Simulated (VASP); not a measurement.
**Hf2Si2Sb2Te4Se (an interface model): single point with PBE**

The system is Hf2Si2Sb2Te4Se (an interface model).

```xyz
11
Lattice="10.0811 -0.1863 0.0080 -0.5029 3.9284 0.0083 0.0062 0.0174 7.8332" Properties=species:S:1:pos:R:3 pbc="T T T"
Sb    8.6126    3.4463    2.1217
Sb    4.9933    0.9125    2.6207
Te    0.2470    2.2487    3.3488
Te    3.5707    2.7753    1.1971
Te    6.4758    1.7997    5.1405
Te    3.6873    0.2425    6.6729
Se    7.1898    1.2318    0.4436
Hf    2.0430    1.6518    5.1345
Hf    7.6503    3.5561    7.0726
Si   -0.0435    2.0437    7.0901
Si   -0.3263    3.9589    5.1433
```

```json
{
 "Program": "VASP 6.6.1",
 "Task": "single point",
 "Functional": "PBE",
 "Potentials or basis": "VASP PAW PBE potentials, release 64 (Sb, Te, Se, Hf_pv, Si)",
 "Cutoff": "400 eV",
 "k mesh": "2 × 4 × 2",
 "Occupations": "methfessel-paxton, width 0.15 eV",
 "Spin": "no spin polarisation"
}
```

- Pressure: 8.8 GPa
- Largest force: 6.502 eV/Å
- Band gap on the k mesh: zero (bands 34 and 35 overlap by 0.56 eV)

Forces in eV/Å, atoms in the order of the input:
```
Sb  -2.255  1.966 -1.521
Sb   1.002  0.302  1.683
Te   1.186 -1.959 -1.671
Te  -1.241 -1.425  0.328
Te   0.537 -0.008  0.447
Te   0.289 -0.415 -1.915
Se  -3.328  3.781  3.655
Hf   1.769  2.341  1.832
Hf   3.133 -3.600 -4.416
Si   0.352 -0.024 -1.120
Si  -1.444 -0.959  2.699
```

Stress tensor (GPa, compression positive):
```
 6.83 -2.93  4.78
-2.93  8.97 -0.18
 4.78 -0.18 10.62
```

Levels at points of the mesh, in eV from the Fermi level:
| k point | band 30 | band 31 | band 32 | band 33 | band 34 | band 35 | band 36 | band 37 | band 38 | band 39 |
| --- | --- | --- | --- | --- | --- | --- | --- | --- | --- | --- |
| (0.00, 0.00, 0.00) | -0.83 | -0.51 | -0.29 | -0.21 | -0.03 | 0.12 | 0.33 | 0.71 | 0.97 | 1.47 |
| (0.50, 0.00, 0.00) | -0.78 | -0.71 | -0.32 | -0.20 | 0.02 | 0.17 | 0.44 | 0.71 | 1.06 | 1.21 |
| (0.00, 0.50, 0.00) | -1.37 | -1.21 | -0.53 | -0.34 | -0.13 | -0.07 | 0.25 | 0.87 | 1.17 | 1.67 |
| (0.50, 0.50, 0.00) | -1.56 | -0.85 | -0.60 | -0.36 | -0.04 | 0.05 | 0.40 | 0.70 | 0.99 | 1.55 |
| (0.00, 0.00, 0.50) | -0.94 | -0.61 | -0.31 | -0.04 | 0.05 | 0.38 | 0.64 | 0.96 | 1.17 | 1.38 |
| (0.50, 0.00, 0.50) | -1.10 | -0.68 | -0.38 | -0.16 | 0.22 | 0.71 | 0.73 | 0.77 | 1.35 | 1.47 |
| (0.00, 0.50, 0.50) | -1.23 | -1.09 | -1.00 | -0.83 | -0.72 | -0.35 | -0.06 | 0.62 | 1.45 | 1.54 |
| (0.50, 0.50, 0.50) | -1.35 | -1.29 | -0.93 | -0.56 | -0.49 | -0.09 | 0.02 | 0.54 | 1.06 | 1.50 |

Run time: 3.2 min on 1 thread of Intel Xeon 8481C, with other jobs on the host, peak memory 0.39 GiB.

Caveat: the k points lie up to 0.40 Å⁻¹ apart, too coarse for converged energies and pressures of a metal; spin-orbit coupling is left out, which moves the levels of the heavy elements.
